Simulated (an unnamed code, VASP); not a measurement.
Br: VASP beside the unnamed code

The input INCAR:

```
SYSTEM = Br
ALGO = Normal ; EDIFF = 1E-7
EDIFFG = -0.01 ; ENCUT = 500
GGA = PE ; GGA_COMPAT = .FALSE.
IBRION = 2 ; ISIF = 3
ISMEAR = -1 ; LASPH = .TRUE.
LCHARG = .FALSE. ; LREAL = .FALSE.
LWAVE = .FALSE. ; NELM = 120
NELMIN = 4 ; NSW = 60
PREC = Accurate ; SIGMA = 0.05
```

File KPOINTS:

```
k-points
0
G
  13 13 13
  0 0 0
```

POSCAR

```
Br
1.0
   -1.4234917050      1.4234917050      3.5775173700
    1.4234917050     -1.4234917050      3.5775173700
    1.4234917050      1.4234917050     -3.5775173700
Br
1
Direct
    0.0000000000      0.0000000000      0.0000000000
```

The input input.yaml:

```yaml
crystal:
  lattice:
    - [-1.423491705, 1.423491705, 3.57751737]
    - [1.423491705, -1.423491705, 3.57751737]
    - [1.423491705, 1.423491705, -3.57751737]
  atoms:
    - { symbol: Br, position: [0.0, 0.0, 0.0] }
hamiltonian:
  xc: pbe
  pseudopotentials: { kind: paw }
kpoints:
  mp_grid: { grid: [13, 13, 13] }
scf:
  occupations: { method: fermi_dirac, width: 0.05 }
output:
  forces: true
  stress: true
  eigenvalues: true
relax:
  f_tol: 0.01
  max_steps: 40
  cell: { stress_tol: 0.05 }
```

Alike in both runs: task relaxation of cell and atoms; functional PBE; k mesh 13 × 13 × 13; occupations fermi-dirac, width 0.05 eV; no spin polarisation.

|  | VASP | unnamed code |
| --- | --- | --- |
| version | VASP 6.6.1 | unnamed code |
| potentials or method | VASP PAW PBE potentials, release 64 (Br) | unnamed-code PAW |
| plane-wave cutoff (eV) | 500 | 420 |
| valence electrons in the cell | 7 | 7 |

VASP gave:

```
gap on the k mesh at the Fermi level, each at its own relaxed structure (eV) : none
relaxed volume (Å³/atom)                                                     : 35.89
relaxed length of the cell vector where the two differ most in proportion (Å)              : 4.806
```

Which values does the unnamed code return?

gap on the k mesh at the Fermi level, each at its own relaxed structure (eV): none; relaxed volume (Å³/atom): 37.03; relaxed length of the cell vector where the two differ most in proportion (Å): 4.932.

A gap of «none» marks a metal or a gap that the smearing closes.

Noted on VASP's run: the volume moved by over 15 %. Noted on the unnamed code's run: the volume moved by over 15 %; the plane-wave basis is chosen anew once the cell has moved, so the energies of steps on either side of that aren't comparable.

Time and hardware:

|  | VASP | unnamed code |
| --- | --- | --- |
| wall time | not given | 16 s |
| run on | 1 core | 2 threads |
| processor | Intel Xeon 8259CL | Arm Neoverse V2 |
| launch command | `mpirun -np 1 vasp_std > vasp.out` | `dft run input.yaml --threads 2 --pin off --max-ram 5632MiB --backend cpu --events-out ev --progress --plain --runs-dir out` |

Each time is that of a single run on a shared host, so it is rough. The unnamed code's time covers its whole relaxation, of 12 steps. The unnamed code was a development build. These times show the scale of the cost.
